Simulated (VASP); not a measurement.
# LaB6 (Pm-3m) in VASP: single point with PBE

Aim: the single point of LaB6 with PBE.

Program: VASP 6.6.1. These are calculated values, not measurements. Logs are shortened: lines on timing, memory, paths and dates and some standing lists are left out, and cuts for length are marked.

### 1 The cell of the first run

It takes space group Pm-3m (No. 221, cubic). The conventional cell has a = 4.157 Å, b = 4.157 Å, c = 4.157 Å, α = 90.00°, β = 90.00°, γ = 90.00°. La (site symmetry m-3m) has 24 B at 3.05 Å and 6 La at 4.16 Å within 4.2 Å. B (site symmetry 4mm) has 5 B at 1.64 to 1.78 Å within 2.2 Å.

### 2 Single point, PBE

File INCAR:

```
PREC     = Accurate       # precision mode
ENCUT    = 500            # plane-wave cutoff, eV
EDIFF    = 1E-6           # SCF threshold, eV
ISMEAR   = -1             # smearing method
SIGMA    = 0.05           # smearing width, eV
LREAL    = F              # projectors in reciprocal space
LASPH    = T              # aspherical terms in the spheres
NELM     = 200            # most SCF steps
ALGO     = Normal         # electronic algorithm
ISIF     = 2              # what is computed and relaxed
LWAVE    = F              # write WAVECAR
LCHARG   = T              # write CHGCAR
GGA      = PE             # functional
LELF     = T              # ELF
LVHAR    = T            
NBANDS   = 24             # bands
GGA_COMPAT= F            
LMAXMIX  = 6              # l up to which the mixer works
```

File KPOINTS:

```
Automatic mesh
0
Gamma
  6 6 6
```

File POSCAR:

```
LaB6
1.0
    4.1570000000      0.0000000000      0.0000000000
    0.0000000000      4.1570000000      0.0000000000
    0.0000000000      0.0000000000      4.1570000000
La B
1 6
Direct
    0.0000000000      0.0000000000      0.0000000000
    0.1975000000      0.5000000000      0.5000000000
    0.5000000000      0.1975000000      0.5000000000
    0.8025000000      0.5000000000      0.5000000000
    0.5000000000      0.8025000000      0.5000000000
    0.5000000000      0.5000000000      0.1975000000
    0.5000000000      0.5000000000      0.8025000000
```

Potentials or basis: VASP PAW PBE potentials, release 64 (La, B).

The run is started by

```console
$ cat potpaw_PBE.64/La/POTCAR potpaw_PBE.64/B/POTCAR > POTCAR
$ mpirun -np 1 vasp_std > vasp.out
```

OUTCAR:

```text
PREC = Accurate
   ENCUT = 500
   EDIFF = 1E-6
   ISMEAR = -1
   LREAL = F
   LASPH = T
   NELM = 200
   ISIF = 2
   GGA = PE

 ion  position               nearest neighbor table
   1  0.000  0.000  0.000-
   2  0.197  0.500  0.500-   4 1.64   3 1.78   5 1.78   6 1.78   7 1.78
   3  0.500  0.197  0.500-   5 1.64   4 1.78   2 1.78   6 1.78   7 1.78
   4  0.803  0.500  0.500-   2 1.64   3 1.78   5 1.78   6 1.78   7 1.78
   5  0.500  0.803  0.500-   3 1.64   2 1.78   4 1.78   6 1.78   7 1.78
   6  0.500  0.500  0.197-   7 1.64   3 1.78   4 1.78   5 1.78   2 1.78
   7  0.500  0.500  0.803-   6 1.64   3 1.78   4 1.78   5 1.78   2 1.78

  LATTYP: Found a simple cubic cell.
 ALAT       =     4.1570000000

  Lattice vectors:

 A1 = (   4.1570000000,   0.0000000000,   0.0000000000)
 A2 = (   0.0000000000,   4.1570000000,   0.0000000000)
 A3 = (   0.0000000000,   0.0000000000,   4.1570000000)

Analysis of symmetry for initial positions (statically):
=====================================================================
 Subroutine PRICEL returns:
 Original cell was already a primitive cell.

 Routine SETGRP: Setting up the symmetry group for a
 simple cubic supercell.

 Subroutine GETGRP returns: Found 48 space group operations
 (whereof 48 operations were pure point group operations)
 out of a pool of 48 trial point group operations.

The static configuration has the point symmetry O_h .

Analysis of symmetry for dynamics (positions and initial velocities):
=====================================================================
 Subroutine PRICEL returns:
 Original cell was already a primitive cell.

 Routine SETGRP: Setting up the symmetry group for a
 simple cubic supercell.

 Subroutine GETGRP returns: Found 48 space group operations
 (whereof 48 operations were pure point group operations)
 out of a pool of 48 trial point group operations.

The dynamic configuration has the point symmetry O_h .

 Subroutine INISYM returns: Found 48 space group operations
 (whereof 48 operations are pure point group operations),
 and found     1 'primitive' translations

----------------------------------------------------------------------------------------

[... 95 lines left out ...]
   ENCUT  =  500.0 eV  36.75 Ry    6.06 a.u.   7.58  7.58  7.58*2*pi/ulx,y,z
   NELM   =    200;   NELMIN=  2; NELMDL= -5     # of ELM steps
   EDIFF  = 0.1E-05   stopping-criterion for ELM
   LREAL  =      F    real-space projection
   EDIFFG = 0.1E-04   stopping-criterion for IOM
   NSW    =      0    number of steps for IOM
   IBRION =     -1    ionic relax: 0-MD 1-quasi-New 2-CG
   NFREE  =      0    steps in history (QN), initial steepest desc. (CG)
   ISIF   =      2    stress and relaxation
   ISYM   =      2    0-nonsym 1-usesym 2-fastsym
   POTIM  = 0.5000    time-step for ionic-motion
   TEBEG  =    0.0;   TEEND  =   0.0 temperature during run
   PSTRESS=    0.0 pullay stress
   NELECT =      29.0000    total number of electrons
   NUPDOWN=      -1.0000    fix difference up-down
   EMIN   =  10.00;   EMAX   =-10.00  energy-range for DOS
   EFERMI =   0.00;   METHOD = LEGACY
   ISMEAR =    -1;   SIGMA  =   0.05  broadening in eV -4-tet -1-fermi 0-gaus
   EFERMI_NEDOS =   21; number of points for ismear=-14 and -15
   IALGO  =     38    algorithm
   IMIX   =      4    mixing-type and parameters
     AMIX     =   0.40;   BMIX     =  1.00
     AMIX_MAG =   1.60;   BMIX_MAG =  1.00
  volume/ion in A,a.u.               =      10.26        69.25
  Fermi-wavevector in a.u.,A,eV,Ry     =   1.209932  2.286439 19.918037  1.463934
  Thomas-Fermi vector in A             =   2.345494
   LORBIT       =      0    0 simple, 1 ext, 2 COOP (PROOUT), +10 PAW based schemes
   GGA     = PE    functional components
   LHFCALC =     F    Hartree Fock is set to
   AEXX    =    0.0000 exact exchange contribution
   IVDW    =     0    specifies the selected vdW correction
   LEPSILON=     F    determine dielectric tensor
   LRPA    =     F    only Hartree local field effects (RPA)
 non-spin polarized calculation
  energy-cutoff  :      500.00
  volume of cell :       71.84
 maximum number of plane-waves:      1856
   NGX = 15   NGY = 15   NGZ = 15

 number of electron      29.0000001 magnetization

 Free energy of the ion-electron system (eV)
  ---------------------------------------------------
  ext. energy  EPLUGINS =         0.00000000
  ---------------------------------------------------
  free energy    TOTEN  =       -49.02790379 eV

  energy without entropy =      -49.01942148  energy(sigma->0) =      -49.02366263

 E-fermi :   8.5656     XC(G=0): -11.2571

 val. band max:        8.5453259315   @ k =   0.5000   0.3333   0.0000
 cond. band min:       8.6397966160   @ k =   0.1667   0.1667   0.0000
 fundamental gap:      0.0944706845
 Fermi energy:         8.5656007521

 k-point     1 :       0.0000    0.0000    0.0000
  band No.  band energies     occupation
      1     -24.5029      2.00000
      2      -8.2332      2.00000
      3      -8.2332      2.00000
      4      -8.2332      2.00000
      5      -6.8327      2.00000
      6       0.7034      2.00000
[... 529 lines left out ...]
     23      12.9642      0.00000
     24      13.0373      0.00000

------------------------ aborting loop because EDIFF is reached ----------------------------------------

  FORCE on cell =-STRESS in cart. coord.  units (eV):
  Direction    XX          YY          ZZ          XY          YZ          ZX
  --------------------------------------------------------------------------------------
  -------------------------------------------------------------------------------------
  Total       -0.3150114     -0.3150114     -0.3150114      0.0000000      0.0000000     -0.0000000
  in kB       -7.0258160     -7.0258160     -7.0258160      0.0000000      0.0000000     -0.0000000
  external PRESSURE =      -7.0258160 kB  Pullay stress =       0.0000000 kB

 VOLUME and BASIS-vectors are now :
 -----------------------------------------------------------------------------
  energy-cutoff  :      500.00
  volume of cell :       71.84
      direct lattice vectors                 reciprocal lattice vectors
     4.157000000  0.000000000  0.000000000     0.240558095  0.000000000  0.000000000
     0.000000000  4.157000000  0.000000000     0.000000000  0.240558095  0.000000000
     0.000000000  0.000000000  4.157000000     0.000000000  0.000000000  0.240558095

 POSITION                                       TOTAL-FORCE (eV/Angst)
 -----------------------------------------------------------------------------------
      0.00000      0.00000      0.00000         0.000000     -0.000000      0.000000
      0.82101      2.07850      2.07850         0.581929      0.000000      0.000000
      2.07850      0.82101      2.07850         0.000000      0.581929      0.000000
      3.33599      2.07850      2.07850        -0.581929     -0.000000     -0.000000
      2.07850      3.33599      2.07850         0.000000     -0.581929     -0.000000
      2.07850      2.07850      0.82101         0.000000     -0.000000      0.581929
      2.07850      2.07850      3.33599         0.000000      0.000000     -0.581929
 -----------------------------------------------------------------------------------
    total drift:                               -0.000000      0.000000     -0.000000

  FREE ENERGIE OF THE ION-ELECTRON SYSTEM (eV)
  ---------------------------------------------------
  free  energy   TOTEN  =       -49.0279037918 eV

  energy  without entropy=      -49.0194214764  energy(sigma->0) =      -49.02366263
```

stdout:

```text
POSCAR found type information on POSCAR LaB
 POSCAR found :  2 types and       7 ions
 scaLAPACK will be used
 LDA part: xc-table for (Slater+PW92), standard interpolation
 POSCAR, INCAR and KPOINTS ok, starting setup
 FFT: planning ... GRIDC
 FFT: planning ... GRID_SOFT
 FFT: planning ... GRID
 WAVECAR not read
 entering main loop
```

Run time: 49 s. Hardware: 1 thread of Intel Xeon 8481C, shared host; peak memory 0.19 GiB.

What came out:

| Quantity | Value |
| --- | --- |
| Free energy | -49.0279 eV |
| Pressure | -0.7 GPa |
| Largest force | 0.582 eV/Å |
| Band gap on the k mesh | zero (an odd number of electrons rules out a gap without spin polarisation) |

Forces in eV/Å, atoms in the order of the input:
```
La   0.000  0.000  0.000
B    0.582  0.000  0.000
B    0.000  0.582  0.000
B   -0.582  0.000  0.000
B    0.000 -0.582  0.000
B    0.000  0.000  0.582
B    0.000  0.000 -0.582
```

Levels at points of the mesh, in eV from the Fermi level:
```csv
k point,band 10,band 11,band 12,band 13,band 14,band 15,band 16,band 17,band 18,band 19
"(0.00, 0.00, 0.00)",-7.05,-7.05,-1.78,-1.78,-1.78,0.16,0.16,0.16,1.47,1.47
"(0.50, 0.00, 0.00)",-6.56,-3.43,-3.43,-3.23,-2.51,-1.38,1.47,1.55,1.55,1.92
"(0.50, 0.50, 0.00)",-6.17,-4.42,-4.42,-2.91,-2.91,1.01,1.01,1.94,1.97,1.97
"(0.50, 0.50, 0.50)",-4.71,-4.71,-2.39,-2.39,-2.39,1.51,1.75,1.75,1.75,1.77
```

Caveat: spin-orbit coupling is left out, which moves the levels of the heavy elements; an odd number of electrons without spin polarisation forces a metal; a magnetic or distorted state may lie lower.

The gap in the log of VASP goes by the Fermi energy; the results here count the filled bands.